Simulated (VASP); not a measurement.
Set up this calculation in VASP 6.6.1, as the native input.

```
Task                   : single point
Functional             : PBEsol
Potentials or basis    : VASP PAW PBE potentials, release 64 (Ru_pv, Br, I)
Cutoff                 : 520 eV
k mesh                 : 12 × 12 × 1
Occupations            : fermi-dirac, width 0.02 eV
Spin                   : no spin polarisation
Dipole correction      : yes
Further INCAR settings : ALGO = Normal; EDIFF = 1e-06; NBANDS = 21
```

The structure of RuIBr lies in POSCAR:

```
RuIBr
1.0
    3.6924010268      0.0000000000      0.0000000000
   -1.8462005134      3.1977130901      0.0000000000
    0.0000000000      0.0000000000     30.9649853632
Ru Br I
1 1 1
Direct
    0.3333333333      0.6666666667      0.2848799649
    0.6666666667      0.3333333333      0.3451759933
    0.6666666667      0.3333333333      0.2418966582
```

These files were run (other wordings do the same):

INCAR

```
SYSTEM = RuIBr
ALGO = Normal
DIPOL = 0.5 0.5 0.291
EDIFF = 1E-6
ENCUT = 520
GGA = PS
IDIPOL = 3
ISIF = 2
ISMEAR = -1
LASPH = .True.
LCHARG = .False.
LDIPOL = .True.
LREAL = .False.
LWAVE = .False.
NBANDS = 21
NELM = 80
PREC = Accurate
SIGMA = 0.02
```

KPOINTS

```
k-points
0
Gamma
  12 12 1
  0 0 0
```

Potentials or basis: VASP PAW PBE potentials, release 64 (Ru_pv, Br, I).

The run is started by

```sh
$ cat potpaw_PBE.64/Ru_pv/POTCAR potpaw_PBE.64/Br/POTCAR potpaw_PBE.64/I/POTCAR > POTCAR
$ mpirun -np 1 vasp_std > vasp.out
```

Results of the run:

```yaml
Largest_force: 0.009 eV/Å
Band_gap_on_the_k_mesh: 0.56 eV (least direct gap 0.61 eV)
```

Caveat: the PAW data sets were made with another functional, which shifts forces and pressure a little; spin-orbit coupling is left out, which moves the levels of the heavy elements.

Wall time 3.5 min on 1 thread of Intel(R) Xeon(R) Platinum 8488C (Sapphire Rapids) (shared host), peak memory 0.55 GiB.
